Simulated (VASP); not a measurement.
# Mg2NCl (R-3m) in VASP: notebook

Mg2NCl is run at these levels: PBEsol; tasks: single point.

Program: VASP 6.6.1. These are calculated values, not measurements. Logs are shortened: lines on timing, memory, paths and dates and some standing lists are left out, and cuts for length are marked.

### 1 The cell of the first run

It takes space group R-3m (No. 166, trigonal). The conventional cell has a = 3.321 Å, b = 3.321 Å, c = 17.289 Å, α = 90.00°, β = 90.00°, γ = 120.00°. Mg (site symmetry 3m) has 3 N at 2.15 Å and 3 Cl at 2.71 Å and 3 Mg at 2.73 Å within 2.8 Å. N (site symmetry -3m) has 6 Mg at 2.15 Å within 2.8 Å. Cl (site symmetry -3m) has 6 Mg at 2.71 Å and 6 Cl at 3.32 Å and 6 N at 3.46 Å within 3.6 Å.

### 2 Single point, PBEsol (strain +0.000 along x and y, -0.040 along z)

INCAR reads:

```
SYSTEM = Mg2NCl
ALGO = Normal
EDIFF = 1E-6
ENCUT = 520
GGA = PS
ISIF = 2
ISMEAR = 0
LASPH = .True.
LCHARG = .False.
LREAL = .False.
LWAVE = .False.
NBANDS = 16
NELM = 60
PREC = Accurate
SIGMA = 0.05
```

KPOINTS reads:

```
k-points
0
Gamma
  9 9 9
  0 0 0
```

POSCAR reads:

```
Mg2NCl
1.0
    1.6606666161      0.9587863178      5.7628579200
   -1.6606666161      0.9587863178      5.7628579200
    0.0000000000     -1.9175726357      5.7628579200
Mg N Cl
2 1 1
Direct
    0.2228150000      0.2228150000      0.2228150000
    0.7771850000      0.7771850000      0.7771850000
    0.5000000000      0.5000000000      0.5000000000
    0.0000000000      0.0000000000      0.0000000000
```

Potentials or basis: VASP PAW PBE potentials, release 64 (Mg, N, Cl).

Started as:

```bash
cat potpaw_PBE.64/Mg/POTCAR potpaw_PBE.64/N/POTCAR potpaw_PBE.64/Cl/POTCAR > POTCAR
mpirun -np 1 vasp_std > vasp.out
```

OUTCAR:

```text
SYSTEM = Mg2NCl
   EDIFF = 1E-6
   ENCUT = 520
   GGA = PS
   ISIF = 2
   ISMEAR = 0
   LASPH = .True.
   LREAL = .False.
   NELM = 60
   PREC = Accurate

 ion  position               nearest neighbor table
   1  0.223  0.223  0.223-   3 2.15   3 2.15   3 2.15   4 2.71   4 2.71   4 2.71   2 2.73   2 2.73
                             2 2.73
   2  0.777  0.777  0.777-   3 2.15   3 2.15   3 2.15   4 2.71   4 2.71   4 2.71   1 2.73   1 2.73
                             1 2.73
   3  0.500  0.500  0.500-   1 2.15   2 2.15   1 2.15   1 2.15   2 2.15   2 2.15
   4  0.000  0.000  0.000-   2 2.71   2 2.71   1 2.71   1 2.71   2 2.71   1 2.71

  LATTYP: Found a trigonal (rhomboedric) cell.
 ALAT       =     6.0735176150
 COS(alpha) =     0.8504748264

  Lattice vectors:

 A1 = (   1.6606666161,   0.9587863178,   5.7628579200)
 A2 = (  -1.6606666161,   0.9587863178,   5.7628579200)
 A3 = (   0.0000000000,  -1.9175726357,   5.7628579200)

Analysis of symmetry for initial positions (statically):
=====================================================================
 Subroutine PRICEL returns:
 Original cell was already a primitive cell.

 Routine SETGRP: Setting up the symmetry group for a
 trigonal (rhombohedral) supercell.

 Subroutine GETGRP returns: Found 12 space group operations
 (whereof 12 operations were pure point group operations)
 out of a pool of 12 trial point group operations.

The static configuration has the point symmetry D_3d.

Analysis of symmetry for dynamics (positions and initial velocities):
=====================================================================
 Subroutine PRICEL returns:
 Original cell was already a primitive cell.

 Routine SETGRP: Setting up the symmetry group for a
 trigonal (rhombohedral) supercell.

 Subroutine GETGRP returns: Found 12 space group operations
 (whereof 12 operations were pure point group operations)
 out of a pool of 12 trial point group operations.

The dynamic configuration has the point symmetry D_3d.

 Subroutine INISYM returns: Found 12 space group operations
 (whereof 12 operations are pure point group operations),
 and found     1 'primitive' translations

----------------------------------------------------------------------------------------

                                     Primitive cell

  volume of cell :      55.0546

  direct lattice vectors                    reciprocal lattice vectors
     1.660666616  0.958786318  5.762857920     0.301083911  0.173830877  0.057841671
    -1.660666616  0.958786318  5.762857920    -0.301083911  0.173830877  0.057841671
     0.000000000 -1.917572636  5.762857920     0.000000000 -0.347661754  0.057841671

  length of vectors
     6.073517615  6.073517615  6.073517615     0.352440569  0.352440569  0.352440569

  position of ions in fractional coordinates (direct lattice)
     0.222815000  0.222815000  0.222815000
     0.777185000  0.777185000  0.777185000
     0.500000000  0.500000000  0.500000000
     0.000000000  0.000000000  0.000000000

  ion indices of the primitive-cell ions
   primitive index   ion index
                 1           1
                 2           2
                 3           3
                 4           4

----------------------------------------------------------------------------------------

 KPOINTS: k-points

Automatic generation of k-mesh.
 Grid dimensions read from file:
 generate k-points for:    9    9    9

 Generating k-lattice:

  Cartesian coordinates                     Fractional coordinates (reciprocal lattice)
     0.033453768  0.019314542  0.006426852     0.111111111  0.000000000  0.000000000
    -0.033453768  0.019314542  0.006426852     0.000000000  0.111111111  0.000000000
     0.000000000 -0.038629084  0.006426852    -0.000000000 -0.000000000  0.111111111

  Length of vectors
     0.039160063  0.039160063  0.039160063

  Shift w.r.t. Gamma in fractional coordinates (k-lattice)
     0.000000000  0.000000000  0.000000000

 Subroutine IBZKPT returns following result:
 ===========================================

 Found     85 irreducible k-points:

 Following reciprocal coordinates:
            Coordinates               Weight
  0.000000  0.000000  0.000000      1.000000
  0.111111  0.000000  0.000000      6.000000
  0.222222 -0.000000  0.000000      6.000000
  0.333333 -0.000000  0.000000      6.000000
  0.444444 -0.000000  0.000000      6.000000
  0.111111  0.111111 -0.000000      6.000000
[... 16 lines left out ...]
 -0.333333  0.333333  0.000000      6.000000
  0.444444  0.444444  0.000000      6.000000
 [... further k-points ...]
   k-points           NKPTS =     85   k-points in BZ     NKDIM =     85   number of bands    NBANDS=     16
   number of dos      NEDOS =    301   number of ions     NIONS =      4
   total plane-waves  NPLWV = 110592
   dimension x,y,z NGX =    48 NGY =   48 NGZ =   48
   dimension x,y,z NGXF=    96 NGYF=   96 NGZF=   96
   ions per type =               2   1   1
   NGX,Y,Z   is equivalent  to a cutoff of  13.14, 13.14, 13.14 a.u.
   NGXF,Y,Z  is equivalent  to a cutoff of  26.28, 26.28, 26.28 a.u.
 SYSTEM =  Mg2NCl
   PREC   = accura    normal or accurate (medium, high low for compatibility)
   ISTART =      0    job   : 0-new  1-cont  2-samecut
   ICHARG =      2    charge: 1-file 2-atom 10-const
   ISPIN  =      1    spin polarized calculation?
   LNONCOLLINEAR =      F non collinear calculations
   LSORBIT =      F    spin-orbit coupling
   LASPH  =      T    aspherical Exc in radial PAW
   ENCUT  =  520.0 eV  38.22 Ry    6.18 a.u.  11.29 11.29 11.29*2*pi/ulx,y,z
   NELM   =     60;   NELMIN=  2; NELMDL= -5     # of ELM steps
   EDIFF  = 0.1E-05   stopping-criterion for ELM
   LREAL  =      F    real-space projection
   EDIFFG = 0.1E-04   stopping-criterion for IOM
   NSW    =      0    number of steps for IOM
   IBRION =     -1    ionic relax: 0-MD 1-quasi-New 2-CG
   NFREE  =      0    steps in history (QN), initial steepest desc. (CG)
   ISIF   =      2    stress and relaxation
   ISYM   =      2    0-nonsym 1-usesym 2-fastsym
   POTIM  = 0.5000    time-step for ionic-motion
   TEBEG  =    0.0;   TEEND  =   0.0 temperature during run
   PSTRESS=    0.0 pullay stress
   NELECT =      16.0000    total number of electrons
   NUPDOWN=      -1.0000    fix difference up-down
   EMIN   =  10.00;   EMAX   =-10.00  energy-range for DOS
   EFERMI =   0.00;   METHOD = LEGACY
   ISMEAR =     0;   SIGMA  =   0.05  broadening in eV -4-tet -1-fermi 0-gaus
   EFERMI_NEDOS =   21; number of points for ismear=-14 and -15
   IALGO  =     38    algorithm
   IMIX   =      4    mixing-type and parameters
     AMIX     =   0.40;   BMIX     =  1.00
     AMIX_MAG =   1.60;   BMIX_MAG =  1.00
  volume/ion in A,a.u.               =      13.76        92.88
  Fermi-wavevector in a.u.,A,eV,Ry     =   1.084385  2.049191 15.998979  1.175892
  Thomas-Fermi vector in A             =   2.220474
   LORBIT       =      0    0 simple, 1 ext, 2 COOP (PROOUT), +10 PAW based schemes
   GGA     = PS    functional components
   LHFCALC =     F    Hartree Fock is set to
   AEXX    =    0.0000 exact exchange contribution
   IVDW    =     0    specifies the selected vdW correction
   LEPSILON=     F    determine dielectric tensor
   LRPA    =     F    only Hartree local field effects (RPA)
 non-spin polarized calculation
 Gauss-broadening in eV      SIGMA  =   0.05
  energy-cutoff  :      520.00
  volume of cell :       55.05
 maximum number of plane-waves:      1494
 NGX is ok and might be reduce to    48

 number of electron      16.0000000 magnetization

 Free energy of the ion-electron system (eV)
  ---------------------------------------------------
  ext. energy  EPLUGINS =         0.00000000
  ---------------------------------------------------
  free energy    TOTEN  =       -18.92423497 eV

  energy without entropy =      -18.92423497  energy(sigma->0) =      -18.92423497

 E-fermi :   4.4538     XC(G=0): -10.2826

 val. band max:        4.1676432953   @ k =   0.0000   0.0000   0.0000
 cond. band min:       6.8087592211   @ k =   0.0000   0.0000   0.0000
 fundamental gap:      2.6411159259
 Fermi energy:         4.4538475225

 k-point     1 :       0.0000    0.0000    0.0000
  band No.  band energies     occupation
      1     -12.4141      2.00000
      2      -8.4481      2.00000
      3      -2.1602      2.00000
      4       1.7148      2.00000
      5       1.7148      2.00000
      6       3.5092      2.00000
[... 8 lines left out ...]
     15      14.2354      0.00000
     16      14.2354      0.00000

 k-point     2 :       0.1111    0.0000    0.0000
  band No.  band energies     occupation
      1     -12.3205      2.00000
      2      -8.3596      2.00000
      3      -2.0097      2.00000
      4       1.1321      2.00000
      5       1.6065      2.00000
      6       3.4138      2.00000
[... 8 lines left out ...]
     15      13.9316      0.00000
     16      14.4091      0.00000

 k-point     3 :       0.2222   -0.0000    0.0000
  band No.  band energies     occupation
      1     -12.0689      2.00000
      2      -8.1205      2.00000
      3      -1.5924      2.00000
      4      -0.0734      2.00000
      5       1.3501      2.00000
      6       2.1823      2.00000
[... 8 lines left out ...]
     15      14.3648      0.00000
     16      15.1283      0.00000

 k-point     4 :       0.3333   -0.0000    0.0000
  band No.  band energies     occupation
      1     -11.7521      2.00000
      2      -7.8163      2.00000
      3      -1.2420      2.00000
      4      -0.9934      2.00000
      5       1.0504      2.00000
      6       1.0843      2.00000
[... 8 lines left out ...]
     15      14.0470      0.00000
     16      16.2415      0.00000
[... 324 lines left out ...]
 k-point    22 :      -0.4444    0.3333   -0.0000
  band No.  band energies     occupation
      1     -11.4257      2.00000
      2      -7.4743      2.00000
      3      -1.6908      2.00000
      4      -0.8347      2.00000
      5      -0.3127      2.00000
      6       1.4949      2.00000
[... 8 lines left out ...]
     15      15.2867      0.00000
     16      16.4102      0.00000

 k-point    23 :      -0.3333    0.3333    0.0000
  band No.  band energies     occupation
      1     -11.3649      2.00000
      2      -7.4099      2.00000
      3      -1.2215      2.00000
      4      -1.1126      2.00000
      5      -0.5886      2.00000
      6       1.3326      2.00000
[... 8 lines left out ...]
     15      15.7760      0.00000
     16      16.2847      0.00000

 k-point    24 :       0.4444    0.4444    0.0000
  band No.  band energies     occupation
      1     -11.5206      2.00000
      2      -7.5727      2.00000
      3      -2.0891      2.00000
      4      -1.1203      2.00000
      5       0.8911      2.00000
      6       1.3216      2.00000
[... 8 lines left out ...]
     15      14.5473      0.00000
     16      16.6223      0.00000

 [... further k-points ...]

------------------------ aborting loop because EDIFF is reached ----------------------------------------

  FORCE on cell =-STRESS in cart. coord.  units (eV):
  Direction    XX          YY          ZZ          XY          YZ          ZX
  --------------------------------------------------------------------------------------
  -------------------------------------------------------------------------------------
  Total       -0.5962245     -0.5962245      1.5153092      0.0000000     -0.0000000      0.0000000
  in kB      -17.3510967    -17.3510967     44.0979482      0.0000000     -0.0000000      0.0000000
  external PRESSURE =       3.1319183 kB  Pullay stress =       0.0000000 kB

 VOLUME and BASIS-vectors are now :
 -----------------------------------------------------------------------------
  energy-cutoff  :      520.00
  volume of cell :       55.05
      direct lattice vectors                 reciprocal lattice vectors
     1.660666616  0.958786318  5.762857920     0.301083911  0.173830877  0.057841671
    -1.660666616  0.958786318  5.762857920    -0.301083911  0.173830877  0.057841671
     0.000000000 -1.917572636  5.762857920     0.000000000 -0.347661754  0.057841671

 POSITION                                       TOTAL-FORCE (eV/Angst)
 -----------------------------------------------------------------------------------
      0.00000     -0.00000      3.85215         0.000000     -0.000000      0.241835
      0.00000     -0.00000     13.43642         0.000000      0.000000     -0.241835
      0.00000     -0.00000      8.64429         0.000000      0.000000      0.000000
      0.00000      0.00000      0.00000         0.000000      0.000000      0.000000
 -----------------------------------------------------------------------------------
    total drift:                                0.000000     -0.000000     -0.000000

  FREE ENERGIE OF THE ION-ELECTRON SYSTEM (eV)
  ---------------------------------------------------
  free  energy   TOTEN  =       -18.9242349666 eV

  energy  without entropy=      -18.9242349666  energy(sigma->0) =      -18.92423497
```

It took 1.9 min on 1 thread of Intel Xeon 8481C, shared host; peak memory 0.36 GiB.

Results:

```yaml
Free_energy: -18.9242 eV
Pressure: 0.3 GPa
Largest_force: 0.242 eV/Å
Band_gap_on_the_k_mesh: 2.64 eV
```

Forces on the atoms (eV/Å):
```
Mg   0.000  0.000  0.242
Mg   0.000  0.000 -0.242
N    0.000  0.000  0.000
Cl   0.000  0.000  0.000
```

Stress tensor (GPa, compression positive):
```
-1.74  0.00  0.00
 0.00 -1.74  0.00
 0.00  0.00  4.41
```

Caveat: the cell differs from its parent crystal (strain +0.000 along x and y, -0.040 along z); the stress differs along the axes, from -2 to 4 GPa; the PAW data sets were made with another functional, which shifts forces and pressure a little. A k mesh can miss the band edges.

### 3 Single point, PBEsol (strain +0.000 along x and y, +0.040 along z)

INCAR reads:

```
ALGO = Normal
EDIFF = 1E-6
ENCUT = 520
GGA = PS
ISIF = 2
ISMEAR = 0
LASPH = T
LCHARG = T
LELF = T
LREAL = F
LVHAR = T
LWAVE = F
NBANDS = 16
NELM = 80
PREC = Accurate
SIGMA = 0.05
```

KPOINTS reads:

```
k-points
0
Gamma
  9 9 9
```

POSCAR reads:

```
Mg2NCl
1.0
    1.6606666161      0.9587863178      6.2430960800
   -1.6606666161      0.9587863178      6.2430960800
    0.0000000000     -1.9175726357      6.2430960800
Mg N Cl
2 1 1
Direct
    0.2228150000      0.2228150000      0.2228150000
    0.7771850000      0.7771850000      0.7771850000
    0.5000000000      0.5000000000      0.5000000000
    0.0000000000      0.0000000000      0.0000000000
```

Potentials or basis: VASP PAW PBE potentials, release 64 (Mg, N, Cl).

Started as:

```bash
cat potpaw_PBE.64/Mg/POTCAR potpaw_PBE.64/N/POTCAR potpaw_PBE.64/Cl/POTCAR > POTCAR
mpirun -np 1 vasp_std > vasp.out
```

Run time: 4 min. Hardware: 1 thread of Intel Xeon (Emerald Rapids), shared host; peak memory 0.4 GiB.

It converged, with:

- Free energy: -18.8540 eV
- Pressure: -5.4 GPa
- Largest force: 0.375 eV/Å
- Band gap on the k mesh: 1.66 eV

Forces on the atoms (eV/Å):
```
Mg   0.000  0.000 -0.375
Mg   0.000  0.000  0.375
N    0.000  0.000  0.000
Cl   0.000  0.000  0.000
```

Stress tensor (GPa, compression positive):
```
-3.76  0.00  0.00
 0.00 -3.76  0.00
 0.00  0.00 -8.83
```

Levels at points of the mesh, in eV from the valence-band top:
```
           k point  band 4  band 5  band 6  band 7  band 8  band 9  band 10  band 11  band 12  band 13
(0.00, 0.00, 0.00)   -2.19   -2.19   -1.33    0.00    0.00    1.66     5.28     7.56     8.36     9.63
```

Caveat: the cell differs from its parent crystal (strain +0.000 along x and y, +0.040 along z); the stress differs along the axes, from -9 to -4 GPa; the PAW data sets were made with another functional, which shifts forces and pressure a little.
